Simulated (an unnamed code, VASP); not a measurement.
## InSe in VASP and in the unnamed code

```
In Se
1.0
     3.96717    0.00000    0.00000
    -1.98358    3.43567    0.00000
     0.00000    0.00000   16.45106
In Se
4 4
Cartesian
  0.0000 2.2904 2.7416
  1.9836 1.1452 10.9671
  0.0000 2.2904 5.4840
  1.9836 1.1452 13.7095
  0.0000 2.2904 9.6963
  1.9836 1.1452 1.4708
  0.0000 2.2904 14.9803
  1.9836 1.1452 6.7548
```

Alike in both runs: functional LDA; k mesh 12 × 12 × 4; occupations gaussian, width 0.01 eV; no spin polarisation.

The unnamed code relaxed the structure, and its values are those at the end. VASP's run is a single point on that final structure, the one shown.

```csv
,VASP,unnamed code
version,VASP 6.6.1,unnamed code
potentials or method,"VASP PAW LDA potentials, release 64 (In_d, Se)","scalar-relativistic, plane waves, PAW"
plane-wave cutoff (eV),520,420
valence electrons in the cell,76,116
```

The unnamed code gave:

* gap on the k mesh at the Fermi level (eV): 0.28
* least direct gap on the mesh (eV): 0.28
* pressure (GPa): 0.0
* rms of the force components (eV/Å): 0.000

Question: Which values does VASP return?

Answer: gap on the k mesh at the Fermi level (eV): 0.29; least direct gap on the mesh (eV): 0.29; pressure (GPa): 0.1; rms of the force components (eV/Å): 0.013.

LDA's correlation is that of Perdew and Zunger in VASP and of Perdew and Wang (1992) in the unnamed code. VASP's potentials hold 76 valence electrons a cell and the unnamed code's 116, so a difference there can come from the potentials and not from the codes.

Time and hardware:

|  | VASP | unnamed code |
| --- | --- | --- |
| wall time | not given | 48 s |
| run on | 4 cores (one MPI rank each) | 4 threads |
| processor | Intel Xeon Platinum 8259CL (Skylake/Cascade Lake) | virtual AMD Turin (Zen 5) |
| launch command | `mpirun -np 4 vasp_std > vasp.out` | `dft run input.yaml --threads 4 --pin off --max-ram 10240MiB --backend cpu --events-out ev --progress --plain --runs-dir out` |

Each run was timed once on a shared host, so it is rough. The unnamed code's time covers its whole relaxation, of 6 steps. The unnamed code was a development build.
